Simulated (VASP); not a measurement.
A run of VASP 6.6.1 is set up as follows.

The input INCAR:

```
SYSTEM = Sc2AlN3
ALGO     = Normal         ! electronic algorithm
EDIFF    = 1E-6           ! SCF threshold, eV
ENCUT    = 520            ! plane-wave cutoff, eV
GGA      = PE             ! functional
ISIF     = 2              ! what is computed and relaxed
ISMEAR   = 0              ! smearing method
LASPH    = .True.         ! aspherical terms in the spheres
LCHARG   = .True.         ! write CHGCAR
LELF     = .True.         ! ELF
LREAL    = .False.        ! projectors in reciprocal space
LVHAR    = .True.       
LWAVE    = .False.        ! write WAVECAR
NBANDS   = 29             ! bands
NELM     = 60             ! most SCF steps
PREC     = Accurate       ! precision mode
SIGMA    = 0.1            ! smearing width, eV
```

Contents of KPOINTS:

```
k-points
0
Gamma
  12 12 12
  0 0 0
```

The input POSCAR:

```
Sc2AlN3
1.0
   -2.1104798874      2.1104798874      4.2343740415
    2.1104798874     -2.1104798874      4.2343740415
    2.1104798874      2.1104798874     -4.2343740415
Sc Al N
2 1 3
Direct
    0.7500000000      0.2500000000      0.5000000000
    0.2500000000      0.7500000000      0.5000000000
    0.5000000000      0.5000000000      0.0000000000
    0.5000000000      0.0000000000      0.5000000000
    0.0000000000      0.5000000000      0.5000000000
    0.0000000000      0.0000000000      0.0000000000
```

Potentials or basis: VASP PAW PBE potentials, release 64 (Sc_sv, Al, N).

Launch:

```bash
$ cat potpaw_PBE.64/Sc_sv/POTCAR potpaw_PBE.64/Al/POTCAR potpaw_PBE.64/N/POTCAR > POTCAR
$ mpirun -np 1 vasp_std > vasp.out
```

Question: Estimate the band gap on the k mesh.

Answer: Zero (bands 20 and 21 overlap by 1.31 eV).

Question: What does it give for the pressure?

Answer: 0.3 GPa.

Stress tensor (GPa, compression positive):
```
-0.09  0.00  0.00
 0.00 -0.09  0.00
 0.00  0.00  1.01
```

Time and hardware: the PBE single point behind this (6 atoms in its input) took 7.5 min (wall time) on one MPI rank of Intel Xeon Platinum 8488C (Sapphire Rapids). The host was shared with other jobs, which can slow a run.
